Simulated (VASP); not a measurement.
Crystal: AgBr.

```xyz
2
Lattice="0.0000 2.9795 2.9795 2.9795 0.0000 2.9795 2.9795 2.9795 0.0000" Properties=species:S:1:pos:R:3 pbc="T T T"
Ag    0.0000    0.0000    0.0000
Br    2.9795    2.9795    2.9795
```

This cell differs from its parent crystal: strain +3.0%.

Base run:

| Item | Value |
| --- | --- |
| Program | VASP 6.6.1 |
| Functional | PBE |
| Potentials or basis | VASP PAW PBE potentials, release 64 (Ag, Br) |
| Cutoff | 500 eV |
| k mesh | 8 × 8 × 8 |
| Occupations | fermi-dirac, width 0.02 eV |
| Spin | no spin polarisation |

Its results: band gap on the k mesh 0.72 eV (least direct gap 2.26 eV); pressure -2.0 GPa.

Problem. The run is repeated on the same cell with these changes: functional from PBE to r2SCAN; cutoff from 500 eV to 550 eV; occupations from fermi-dirac, width 0.02 eV to gaussian, width 0.01 eV. What comes out?

Solution. Band gap on the k mesh 1.27 eV (least direct gap 2.89 eV); pressure -3.3 GPa.

Caveats: semilocal functionals underestimate gaps, and a narrow one can read as zero (at least some runs); the cell stands under tension (at least some runs); the PAW data sets were made with another functional, which shifts forces and pressure a little (at least some runs).

A k mesh can miss the band edges.

Wall times with 2 atoms in the input: PBE single point, 16 s; r2SCAN single point, 80 s. They ran on one MPI rank of AMD EPYC 7R13 (Zen 3). Launch command: `mpirun -np 1 vasp_std > vasp.out`. This isn't a like-for-like benchmark. The hosts were shared with other jobs.
